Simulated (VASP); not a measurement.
Input of a VASP 6.6.1 run:

The input INCAR:

```
SYSTEM = Ga2SbP3
PREC = Accurate ; ENCUT = 600
EDIFF = 1E-7 ; ISMEAR = -1
SIGMA = 0.03 ; LREAL = .FALSE.
LASPH = .TRUE. ; NELM = 100
ALGO = Normal ; ISIF = 3
LWAVE = .FALSE. ; LCHARG = .FALSE.
GGA = PS ; IBRION = 2
NSW = 100 ; EDIFFG = -0.01
```

File KPOINTS:

```
regular mesh
0
G
  4 4 6
  0 0 0
```

The input POSCAR:

```
Ga2SbP3
1.0
    2.8404990300     -6.0095862900      0.0000000000
    2.8404990300      6.0095862900      0.0000000000
    0.0000000000      0.0000000000      4.4732826700
Ga Sb P
2 1 3
Direct
    0.6549724600      0.3450275400      0.5000000000
    0.3450275400      0.6549724600      0.5000000000
    0.0000000000      0.0000000000      0.0000000000
    0.1453886500      0.8546113500      0.5000000000
    0.8546113500      0.1453886500      0.5000000000
    0.5000000000      0.5000000000      0.0000000000
```

Potentials or basis: VASP PAW PBE potentials, release 64 (Ga_d, Sb, P).

The run is started by

```bash
$ cat potpaw_PBE.64/Ga_d/POTCAR potpaw_PBE.64/Sb/POTCAR potpaw_PBE.64/P/POTCAR > POTCAR
$ mpirun -np 1 vasp_std > vasp.out
```

(1) Predict the relaxed cell.

(2) What does it give for the space group after relaxing (to 0.1 Å)?

(3) What does it give for the relaxed volume?

Results:

(1) a = 6.404 Å, b = 6.404 Å, c = 3.948 Å, α = 90.00°, β = 90.00°, γ = 131.65°.

(2) Cmmm (No. 65).

(3) 20.16 Å³/atom.

Caveat: the volume moved by over 15 % at a fixed basis, so the end points are rough; the PAW data sets were made with another functional, which shifts forces and pressure a little.

Timing: the PBEsol cell relaxation behind this (6 atoms in its input) took 13 min of wall time on one MPI rank of Intel Xeon 6975P-C (Granite Rapids). The host was shared with other jobs.
